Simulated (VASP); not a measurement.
MgI2, 3 atoms in the cell. The cell holds a slab with vacuum, 3 atoms: a = 3.979 Å, b = 3.979 Å, c = 30.908 Å, α = 90.00°, β = 90.00°, γ = 120.00°. 

* Program: VASP 6.6.1
* Task: single point
* Functional: LDA
* Potentials or basis: VASP PAW LDA potentials, release 64 (Mg, I)
* Cutoff: 520 eV
* k mesh: 6 × 6 × 1
* Occupations: fermi-dirac, width 0.02 eV
* Spin: no spin polarisation
* Dipole correction: yes
* Further INCAR settings: ALGO = Normal; EDIFF = 1e-06; NBANDS = 15

Potentials or basis: VASP PAW LDA potentials, release 64 (Mg, I).

The run is started by

```console
$ cat potpaw_LDA.64/Mg/POTCAR potpaw_LDA.64/I/POTCAR > POTCAR
$ mpirun -np 1 vasp_std > vasp.out
```

Hardware: 1 thread of Oxide Virtual Turin-like Processor, on a shared host.

Task: How long does it take, and how much memory?

Result: It took 86 s on 1 thread of Oxide Virtual Turin-like Processor (shared host), peak memory 0.34 GiB. Counts: scf iterations 18, k points 7.
